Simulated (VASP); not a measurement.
Wanted: the native input for a VASP 6.6.1 run.

```
Task                   : single point
Functional             : PBE
Potentials or basis    : VASP PAW PBE potentials, release 64 (Si, Sn_d)
Cutoff                 : 500 eV
k mesh                 : 6 × 6 × 2
Occupations            : gaussian, width 0.2 eV
Spin                   : no spin polarisation
Dipole correction      : no
Further INCAR settings : ALGO = Normal; EDIFF = 1e-06; NBANDS = 31
```

The structure of Si2Sn lies in POSCAR:

```
Si2Sn
1.0
    4.1203575851      0.0000000000      0.0000000000
   -2.0601787926      3.5683343414      0.0000000000
    0.0000000000      0.0000000000     10.0845230503
Si Sn
4 2
Direct
    0.6666666667      0.3333333333      0.5349450954
    0.3333333333      0.6666666667      0.2321865222
    0.3333333333      0.6666666667      0.4650549046
    0.6666666667      0.3333333333      0.7678134778
    0.0000000000      0.0000000000      0.8600596211
    0.0000000000      0.0000000000      0.1399403789
```

One way to write it, as run:

INCAR

```
SYSTEM = Si2Sn
PREC = Accurate
ENCUT = 500
EDIFF = 1E-6
ISMEAR = 0
SIGMA = 0.2
LREAL = .False.
LASPH = .True.
NELM = 120
ALGO = Normal
ISIF = 2
LWAVE = .False.
LCHARG = .False.
GGA = PE
NBANDS = 31
GGA_COMPAT = .False.
```

KPOINTS

```
Automatic mesh
0
Gamma
  6 6 2
  0 0 0
```

Potentials or basis: VASP PAW PBE potentials, release 64 (Si, Sn_d).

The run is started by

```console
$ cat potpaw_PBE.64/Si/POTCAR potpaw_PBE.64/Sn_d/POTCAR > POTCAR
$ mpirun -np 1 vasp_std > vasp.out
```

It gave:

* Pressure: 1.5 GPa
* Largest force: 0.096 eV/Å
* Band gap on the k mesh: 0.10 eV

Caveat: spin-orbit coupling is left out, which moves the levels of the heavy elements.

It took 69 s on 1 thread of Intel Xeon 8481C, on a shared host, peak memory 0.26 GiB.
